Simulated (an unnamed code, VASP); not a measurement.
## One calculation of LiHgS, two programs

```
Li Hg S
1.0
     4.07030    0.00000    0.00000
     0.00000    4.07030    0.00000
     0.00000    0.00000    7.08968
Li Hg S
2 2 2
Direct
  0.00000 0.50000 0.35100
  0.50000 0.00000 0.64900
  0.00000 0.00000 0.00000
  0.50000 0.50000 0.00000
  0.00000 0.50000 0.72700
  0.50000 0.00000 0.27300
```

Alike in both runs: task relaxation of cell and atoms; functional PBE; k mesh 4 × 4 × 4; occupations gaussian, width 0.1 eV; no spin polarisation.

|  | VASP | unnamed code |
| --- | --- | --- |
| version | VASP 6.6.1 | unnamed code |
| potentials or method | VASP PAW PBE potentials, release 64 (Li_sv, Hg, S) | scalar-relativistic, plane waves, PAW |
| plane-wave cutoff (eV) | 600 | 420 |
| valence electrons in the cell | 42 | 58 |

The unnamed code gave:

| Quantity | Value |
| --- | --- |
| gap on the k mesh at the Fermi level, each at its own relaxed structure (eV) | none |
| relaxed volume (Å³/atom) | 20.35 |
| relaxed length of the cell vector where the two differ most in proportion (Å) | 7.433 |

Problem. Which values does VASP return?

Solution. gap on the k mesh at the Fermi level, each at its own relaxed structure (eV): none; relaxed volume (Å³/atom): 20.31; relaxed length of the cell vector where the two differ most in proportion (Å): 7.405.

A gap of «none» marks a metal or a gap that the smearing closes. VASP's potentials hold 42 valence electrons a cell and the unnamed code's 58, so a difference there can come from the potentials and not from the codes.

The k mesh is coarse, so the values compare programs but aren't converged. Spin-orbit coupling is off throughout. Noted on VASP's run: the cutoff is under 1.25 times that of the potentials, so the pressure is a little rough.

How long it took:

- unnamed code: 12 s of wall time on 1 thread of an Intel Xeon 6975P-C (Granite Rapids), started by `dft run input.yaml --threads 1 --pin off --max-ram 2560MiB --backend cpu --events-out ev --progress --plain --runs-dir out`.

Each run was timed once on a host shared with other jobs, which can slow it. The unnamed code's time covers its whole relaxation, of 5 steps. The unnamed code was a development build. These times show the scale of the cost.
